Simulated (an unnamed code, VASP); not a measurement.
## Ti: VASP beside the unnamed code

```
Ti
1.0
     0.00000    3.21951    3.21951
     3.21951    0.00000    3.21951
     3.21951    3.21951    0.00000
Ti
2
Direct
  0.00000 0.00000 0.00000
  0.25000 0.25000 0.25000
```

Alike in both runs: task relaxation of cell and atoms; functional PBE; k mesh 11 × 11 × 11; occupations fermi-dirac, width 0.05 eV; no spin polarisation.

|  | VASP | unnamed code |
| --- | --- | --- |
| version | VASP 6.6.1 | unnamed code |
| potentials or method | VASP PAW PBE potentials, release 64 (Ti_sv) | PAW with the unnamed code's earlier generated frozen-core files (soft_1), scalar-relativistic |
| plane-wave cutoff (eV) | 500 | 420 |
| valence electrons in the cell | 24 | 24 |

The unnamed code gave:

- relaxed volume (Å³/atom): 22.90
- relaxed cell length with the largest relative difference (Å): 4.016

Task: Which values does VASP return?

Result: Relaxed volume (Å³/atom): 22.91; relaxed cell length with the largest relative difference (Å): 4.017.

Noted on VASP's run: the volume moved by over 15 %.

How long it took:

- unnamed code: 22 s of wall time on 1 thread of an Arm Neoverse V1, started by `dft run input.yaml --threads 1 --pin off --max-ram 2048MiB --backend cpu --events-out ev --progress --plain --runs-dir out`.

Each time is that of a single run on a shared host, so it is rough. The unnamed code's time covers its whole relaxation, of 7 steps. The unnamed code was a development build. These times show the scale of the cost.
